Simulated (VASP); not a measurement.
# SiO2 (P1) in VASP: notebook, part 2 of 2

VASP 6.6.1.

**3. Single point, LDA (atoms moved at random and the cell strained at random)**

The input, INCAR:

```
PREC = Accurate
ENCUT = 520
EDIFF = 1E-6
ISMEAR = 0
SIGMA = 0.02
LREAL = F
LASPH = T
NELM = 80
ALGO = Normal
ISIF = 2
LWAVE = F
LCHARG = F
GGA = CA
NBANDS = 25
```

The input, KPOINTS:

```
Automatic mesh
0
Gamma
  6 6 8
```

The input, POSCAR:

```
SiO2
1.0
   -2.3885848797      2.4146137571      3.7697606263
    2.3704856368     -2.3478870885      3.7159729780
    2.4211115729      2.3804137817     -3.7274496093
Si O
2 4
Direct
   -0.0307515946     -0.0022305666     -0.0007496808
    0.7266070421      0.2897720004      0.5390523173
    0.9500067252      0.6383290985      0.8484468233
    0.3664321211      0.2330867362      0.3625046623
    0.7375185214      0.1218099156      0.1393711296
    0.8822663358      0.0196771364      0.6449320950
```

Potentials or basis: VASP PAW LDA potentials, release 64 (Si, O).

Launch:

```sh
$ cat potpaw_LDA.64/Si/POTCAR potpaw_LDA.64/O/POTCAR > POTCAR
$ mpirun -np 1 vasp_std > vasp.out
```

OUTCAR:

```text
PREC = Accurate
   ENCUT = 520
   EDIFF = 1E-6
   ISMEAR = 0
   LREAL = F
   LASPH = T
   NELM = 80
   ISIF = 2
   GGA = CA

 ion  position               nearest neighbor table
   1  0.969  0.998  0.999-   3 1.51   5 1.60   6 1.65   4 1.70   2 2.87   2 3.03   2 3.11
   2  0.727  0.290  0.539-   4 1.50   3 1.50   6 1.68   5 1.74   1 2.87   1 3.03   1 3.11
   3  0.950  0.638  0.848-   2 1.50   1 1.51
   4  0.366  0.233  0.363-   2 1.50   1 1.70
   5  0.738  0.122  0.139-   1 1.60   2 1.74
   6  0.882  0.020  0.645-   1 1.65   2 1.68

  LATTYP: Found a triclinic cell.
 ALAT       =     5.0741297286
 B/A-ratio  =     1.3269236942
 C/A-ratio  =     0.9936731632
 COS(alpha) =     0.0113706310
 COS(beta)  =     0.5506136748
 COS(gamma) =     0.6752660959

  Lattice vectors:

 A1 = (  -2.3885848797,   2.4146137571,   3.7697606263)
 A2 = (  -4.7590705165,   4.7625008456,   0.0537876483)
 A3 = (  -2.4211115729,  -2.3804137817,   3.7274496093)

Analysis of symmetry for initial positions (statically):
=====================================================================
 Subroutine PRICEL returns:
 Original cell was already a primitive cell.

 Routine SETGRP: Setting up the symmetry group for a
 triclinic supercell.

 Subroutine GETGRP returns: Found  1 space group operations
 (whereof  1 operations were pure point group operations)
 out of a pool of  2 trial point group operations.

The static configuration has the point symmetry C_1 .

Analysis of symmetry for dynamics (positions and initial velocities):
=====================================================================
 Subroutine PRICEL returns:
 Original cell was already a primitive cell.

 Routine SETGRP: Setting up the symmetry group for a
 triclinic supercell.

 Subroutine GETGRP returns: Found  1 space group operations
 (whereof  1 operations were pure point group operations)
 out of a pool of  2 trial point group operations.
[... 124 lines left out ...]
   ISMEAR =     0;   SIGMA  =   0.02  broadening in eV -4-tet -1-fermi 0-gaus
   EFERMI_NEDOS =   21; number of points for ismear=-14 and -15
   IALGO  =     38    algorithm
   IMIX   =      4    mixing-type and parameters
     AMIX     =   0.40;   BMIX     =  1.00
     AMIX_MAG =   1.60;   BMIX_MAG =  1.00
  volume/ion in A,a.u.               =      14.33        96.71
  Fermi-wavevector in a.u.,A,eV,Ry     =   1.177566  2.225277 18.866669  1.386661
  Thomas-Fermi vector in A             =   2.313910
   LORBIT       =      0    0 simple, 1 ext, 2 COOP (PROOUT), +10 PAW based schemes
   GGA     = CA    functional components
   LHFCALC =     F    Hartree Fock is set to
   AEXX    =    0.0000 exact exchange contribution
   IVDW    =     0    specifies the selected vdW correction
   LEPSILON=     F    determine dielectric tensor
   LRPA    =     F    only Hartree local field effects (RPA)
 non-spin polarized calculation
 Gauss-broadening in eV      SIGMA  =   0.02
  energy-cutoff  :      520.00
  volume of cell :       85.98
 maximum number of plane-waves:      2334
 NGX is ok and might be reduce to    40
   NGX = 19   NGY = 19   NGZ = 19

 number of electron      32.0000002 magnetization

 Free energy of the ion-electron system (eV)
  ---------------------------------------------------
  ext. energy  EPLUGINS =         0.00000000
  ---------------------------------------------------
  free energy    TOTEN  =       -50.66254062 eV

  energy without entropy =      -50.66254062  energy(sigma->0) =      -50.66254062

 E-fermi :  -0.0941     XC(G=0):  -8.9703

 val. band max:       -0.2172730960   @ k =   0.0000   0.0000   0.0000
 cond. band min:       5.2084123121   @ k =   0.0000   0.0000   0.0000
 fundamental gap:      5.4256854080
 Fermi energy:        -0.0940600388

 k-point     1 :       0.0000    0.0000    0.0000
  band No.  band energies     occupation
      1     -19.9040      2.00000
      2     -17.9063      2.00000
      3     -16.9119      2.00000
      4     -16.4600      2.00000
      5      -9.7427      2.00000
      6      -6.2960      2.00000
[... 661 lines left out ...]
     24      12.8190      0.00000
     25      13.2608      0.00000

 [... further k-points ...]
[... 5 lines left out ...]
  --------------------------------------------------------------------------------------
  -------------------------------------------------------------------------------------
  Total        4.3704643      1.5240216      3.0967608     -2.3026106      2.6830570      6.6283561
  in kB       81.4365156     28.3976715     57.7031157    -42.9054142     49.9944154    123.5086672
  external PRESSURE =      55.8457676 kB  Pullay stress =       0.0000000 kB

 VOLUME and BASIS-vectors are now :
 -----------------------------------------------------------------------------
  energy-cutoff  :      520.00
  volume of cell :       85.98
      direct lattice vectors                 reciprocal lattice vectors
    -2.388584880  2.414613757  3.769760626    -0.001092322  0.207394354  0.131736119
     2.370485637 -2.347887088  3.715972978     0.209037566 -0.002601421  0.134116048
     2.421111573  2.380413782 -3.727449609     0.207289229  0.207155117 -0.001345358

 POSITION                                       TOTAL-FORCE (eV/Angst)
 -----------------------------------------------------------------------------------
      2.46936      2.37634      3.63686         3.906035     -0.737906      4.331066
      0.25644      2.35729      1.80663        -7.930080      1.952091     -0.145881
      1.29816      2.81483      2.79077        -0.360533      2.684591     -0.066700
      0.55494      1.20044      0.89629         1.042057     -4.017208     -3.642234
     -1.13544      1.82659      2.71341         1.526173      0.519422     -0.174754
     -0.49927      3.61934      0.99510         1.816348     -0.400989     -0.301497
 -----------------------------------------------------------------------------------
    total drift:                                0.000930      0.000560     -0.000198

  FREE ENERGIE OF THE ION-ELECTRON SYSTEM (eV)
  ---------------------------------------------------
  free  energy   TOTEN  =       -50.6625406221 eV

  energy  without entropy=      -50.6625406221  energy(sigma->0) =      -50.66254062
```

OSZICAR:

```text
N       E                     dE             d eps       ncg     rms          rms(c)
DAV:   1     0.169336221164E+03    0.16934E+03   -0.16244E+04  7400   0.115E+03
DAV:   2    -0.460117928867E+02   -0.21535E+03   -0.20613E+03  9811   0.273E+02
DAV:   3    -0.576878943907E+02   -0.11676E+02   -0.11622E+02  9857   0.658E+01
DAV:   4    -0.578039263345E+02   -0.11603E+00   -0.11598E+00  8958   0.744E+00
DAV:   5    -0.578053999091E+02   -0.14736E-02   -0.14733E-02  9923   0.819E-01    0.223E+01
DAV:   6    -0.508833361613E+02    0.69221E+01   -0.21384E+01  9177   0.293E+01    0.117E+01
DAV:   7    -0.507475163679E+02    0.13582E+00   -0.79960E-01  9353   0.505E+00    0.384E+00
DAV:   8    -0.506750229969E+02    0.72493E-01   -0.54812E-02  9800   0.182E+00    0.157E+00
DAV:   9    -0.506619810805E+02    0.13042E-01   -0.21652E-02 10040   0.114E+00    0.241E-01
DAV:  10    -0.506623141316E+02   -0.33305E-03   -0.13231E-03  8855   0.284E-01    0.113E-01
DAV:  11    -0.506625186150E+02   -0.20448E-03   -0.24555E-04  8704   0.106E-01    0.416E-02
DAV:  12    -0.506625313201E+02   -0.12705E-04   -0.59510E-05  9451   0.775E-02    0.170E-02
DAV:  13    -0.506625402561E+02   -0.89361E-05   -0.12102E-05  8221   0.251E-02    0.947E-03
DAV:  14    -0.506625406221E+02   -0.36596E-06   -0.43171E-06  9889   0.166E-02
   1 F= -.50662541E+02 E0= -.50662541E+02  d E =-.128826E-20
```

Run time: 2.7 min. Hardware: 1 thread of Intel Xeon 6975P-C (Granite Rapids), shared host; peak memory 0.35 GiB.

Results:

```
Free energy            : -50.6625 eV
Pressure               : 5.6 GPa
Largest force          : 8.168 eV/Å
Band gap on the k mesh : 5.43 eV
```

Forces in eV/Å, atoms in the order of the input:
```
Si   3.906 -0.738  4.331
Si  -7.930  1.952 -0.146
O   -0.361  2.685 -0.067
O    1.042 -4.017 -3.642
O    1.526  0.519 -0.175
O    1.816 -0.401 -0.301
```

Stress tensor (GPa, compression positive):
```
 8.14 -4.29 12.35
-4.29  2.84  5.00
12.35  5.00  5.77
```

Levels at points of the mesh, in eV from the valence-band top:
```csv
k point,band 14,band 15,band 16,band 17,band 18,band 19
"(0.00, 0.00, 0.00)",-0.77,-0.06,0.00,5.43,8.13,10.20
"(0.50, 0.00, 0.00)",-0.90,-0.30,-0.10,7.57,8.74,9.18
"(0.00, 0.50, 0.00)",-0.61,-0.21,-0.11,7.76,8.46,9.51
"(0.50, 0.50, 0.00)",-1.07,-0.44,-0.03,8.46,8.77,9.35
"(0.00, 0.00, 0.50)",-0.73,-0.55,-0.25,8.41,8.77,9.52
"(0.50, 0.00, 0.50)",-1.04,-0.78,-0.14,7.56,8.67,8.84
"(0.00, 0.50, 0.50)",-0.93,-0.43,-0.28,7.84,8.00,9.45
"(0.50, 0.50, 0.50)",-1.21,-0.34,-0.16,7.91,8.45,9.71
```

Caveat: the cell differs from its parent crystal (atoms moved at random and the cell strained at random); the cell stands under pressure; forces of over 1 eV/Å act on the atoms, so gaps and moduli don't describe the material at rest.

**4. Single point, LDA**

The input, INCAR:

```
SYSTEM = SiO2
  ALGO = Normal
  EDIFF = 1E-7
  ENCUT = 520
  ISIF = 2
  ISMEAR = 0
  LASPH = .TRUE.
  LCHARG = .FALSE.
  LREAL = .FALSE.
  LWAVE = .FALSE.
  NBANDS = 25
  NELM = 60
  PREC = Accurate
  SIGMA = 0.02
```

The input, KPOINTS:

```
k-points
0
G
  6 6 8
  0 0 0
```

POSCAR is that of step 3.

Potentials or basis: VASP PAW LDA potentials, release 64 (Si, O).

Launch:

```sh
$ cat potpaw_LDA.64/Si/POTCAR potpaw_LDA.64/O/POTCAR > POTCAR
$ mpirun -np 1 vasp_std > vasp.out
```

OUTCAR:

```text
SYSTEM = SiO2
   EDIFF = 1E-7
   ENCUT = 520
   ISIF = 2
   ISMEAR = 0
   LASPH = .TRUE.
   LREAL = .FALSE.
   NELM = 60
   PREC = Accurate

 ion  position               nearest neighbor table
   1  0.969  0.998  0.999-   3 1.51   5 1.60   6 1.65   4 1.70   2 2.87   2 3.03   2 3.11
   2  0.727  0.290  0.539-   4 1.50   3 1.50   6 1.68   5 1.74   1 2.87   1 3.03   1 3.11
   3  0.950  0.638  0.848-   2 1.50   1 1.51
   4  0.366  0.233  0.363-   2 1.50   1 1.70
   5  0.738  0.122  0.139-   1 1.60   2 1.74
   6  0.882  0.020  0.645-   1 1.65   2 1.68

  LATTYP: Found a triclinic cell.
 ALAT       =     5.0741297286
 B/A-ratio  =     1.3269236942
 C/A-ratio  =     0.9936731632
 COS(alpha) =     0.0113706310
 COS(beta)  =     0.5506136748
 COS(gamma) =     0.6752660959

  Lattice vectors:

 A1 = (  -2.3885848797,   2.4146137571,   3.7697606263)
 A2 = (  -4.7590705165,   4.7625008456,   0.0537876483)
 A3 = (  -2.4211115729,  -2.3804137817,   3.7274496093)

Analysis of symmetry for initial positions (statically):
=====================================================================
 Subroutine PRICEL returns:
 Original cell was already a primitive cell.

 Routine SETGRP: Setting up the symmetry group for a
 triclinic supercell.

 Subroutine GETGRP returns: Found  1 space group operations
 (whereof  1 operations were pure point group operations)
 out of a pool of  2 trial point group operations.

The static configuration has the point symmetry C_1 .

Analysis of symmetry for dynamics (positions and initial velocities):
=====================================================================
 Subroutine PRICEL returns:
 Original cell was already a primitive cell.

 Routine SETGRP: Setting up the symmetry group for a
 triclinic supercell.

 Subroutine GETGRP returns: Found  1 space group operations
 (whereof  1 operations were pure point group operations)
 out of a pool of  2 trial point group operations.

[... 124 lines left out ...]
   EFERMI_NEDOS =   21; number of points for ismear=-14 and -15
   IALGO  =     38    algorithm
   IMIX   =      4    mixing-type and parameters
     AMIX     =   0.40;   BMIX     =  1.00
     AMIX_MAG =   1.60;   BMIX_MAG =  1.00
  volume/ion in A,a.u.               =      14.33        96.71
  Fermi-wavevector in a.u.,A,eV,Ry     =   1.177566  2.225277 18.866669  1.386661
  Thomas-Fermi vector in A             =   2.313910
   LORBIT       =      0    0 simple, 1 ext, 2 COOP (PROOUT), +10 PAW based schemes
   GGA     = CA    functional components
   LHFCALC =     F    Hartree Fock is set to
   AEXX    =    0.0000 exact exchange contribution
   IVDW    =     0    specifies the selected vdW correction
   LEPSILON=     F    determine dielectric tensor
   LRPA    =     F    only Hartree local field effects (RPA)
 non-spin polarized calculation
 Gauss-broadening in eV      SIGMA  =   0.02
  energy-cutoff  :      520.00
  volume of cell :       85.98
 maximum number of plane-waves:      2334
 NGX is ok and might be reduce to    40
   NGX = 19   NGY = 19   NGZ = 19

 number of electron      32.0000002 magnetization

 Free energy of the ion-electron system (eV)
  ---------------------------------------------------
  ext. energy  EPLUGINS =         0.00000000
  ---------------------------------------------------
  free energy    TOTEN  =       -50.66254060 eV

  energy without entropy =      -50.66254060  energy(sigma->0) =      -50.66254060

 E-fermi :  -0.0960     XC(G=0):  -8.9703

 val. band max:       -0.2170201100   @ k =   0.0000   0.0000   0.0000
 cond. band min:       5.2085077509   @ k =   0.0000   0.0000   0.0000
 fundamental gap:      5.4255278609
 Fermi energy:        -0.0960448842

 k-point     1 :       0.0000    0.0000    0.0000
  band No.  band energies     occupation
      1     -19.9042      2.00000
      2     -17.9064      2.00000
      3     -16.9116      2.00000
      4     -16.4597      2.00000
      5      -9.7428      2.00000
      6      -6.2961      2.00000
[... 661 lines left out ...]
     24      12.8191      0.00000
     25      13.2584      0.00000

 [... further k-points ...]
[... 5 lines left out ...]
  --------------------------------------------------------------------------------------
  -------------------------------------------------------------------------------------
  Total        4.3663329      1.5210542      3.0929553     -2.3025214      2.6826619      6.6267047
  in kB       81.3595333     28.3423779     57.6322063    -42.9037523     49.9870534    123.4778959
  external PRESSURE =      55.7780391 kB  Pullay stress =       0.0000000 kB

 VOLUME and BASIS-vectors are now :
 -----------------------------------------------------------------------------
  energy-cutoff  :      520.00
  volume of cell :       85.98
      direct lattice vectors                 reciprocal lattice vectors
    -2.388584880  2.414613757  3.769760626    -0.001092322  0.207394354  0.131736119
     2.370485637 -2.347887088  3.715972978     0.209037566 -0.002601421  0.134116048
     2.421111573  2.380413782 -3.727449609     0.207289229  0.207155117 -0.001345358

 POSITION                                       TOTAL-FORCE (eV/Angst)
 -----------------------------------------------------------------------------------
      2.46936      2.37634      3.63686         3.905924     -0.737767      4.330803
      0.25644      2.35729      1.80663        -7.929693      1.952168     -0.145774
      1.29816      2.81483      2.79077        -0.360286      2.683297     -0.066757
      0.55494      1.20044      0.89629         1.041747     -4.016548     -3.641751
     -1.13544      1.82659      2.71341         1.525385      0.519777     -0.174623
     -0.49927      3.61934      0.99510         1.816923     -0.400928     -0.301898
 -----------------------------------------------------------------------------------
    total drift:                                0.000654     -0.000061     -0.000223

  FREE ENERGIE OF THE ION-ELECTRON SYSTEM (eV)
  ---------------------------------------------------
  free  energy   TOTEN  =       -50.6625405961 eV

  energy  without entropy=      -50.6625405961  energy(sigma->0) =      -50.66254060
```

Run time: 3.6 min. Hardware: 1 thread of Intel Xeon 6975P-C (Granite Rapids), shared host; peak memory 0.35 GiB.

What came out:

* Free energy: -50.6625 eV
* Pressure: 5.6 GPa
* Largest force: 8.168 eV/Å
* Band gap on the k mesh: 5.43 eV

Forces on the atoms (eV/Å):
```
Si   3.906 -0.738  4.331
Si  -7.930  1.952 -0.146
O   -0.360  2.683 -0.067
O    1.042 -4.017 -3.642
O    1.525  0.520 -0.175
O    1.817 -0.401 -0.302
```

Levels at points of the mesh, in eV from the valence-band top:
```csv
k point,band 13,band 14,band 15,band 16,band 17,band 18,band 19,band 20
"(0.00, 0.00, 0.00)",-1.55,-0.77,-0.06,0.00,5.43,8.13,10.20,10.48
"(0.50, 0.00, 0.00)",-1.56,-0.90,-0.30,-0.10,7.57,8.74,9.18,9.80
"(0.00, 0.50, 0.00)",-1.81,-0.61,-0.21,-0.11,7.76,8.46,9.51,10.23
"(0.50, 0.50, 0.00)",-1.29,-1.07,-0.44,-0.03,8.46,8.77,9.35,9.84
"(0.00, 0.00, 0.50)",-1.01,-0.73,-0.55,-0.25,8.41,8.77,9.52,10.16
"(0.50, 0.00, 0.50)",-1.16,-1.04,-0.78,-0.14,7.56,8.67,8.84,9.57
"(0.00, 0.50, 0.50)",-1.26,-0.93,-0.43,-0.28,7.84,8.00,9.45,9.85
"(0.50, 0.50, 0.50)",-1.54,-1.21,-0.34,-0.16,7.91,8.45,9.71,9.94
```

Caveat: the cell stands under pressure; forces of over 1 eV/Å act on the atoms, so gaps and moduli don't describe the material at rest.
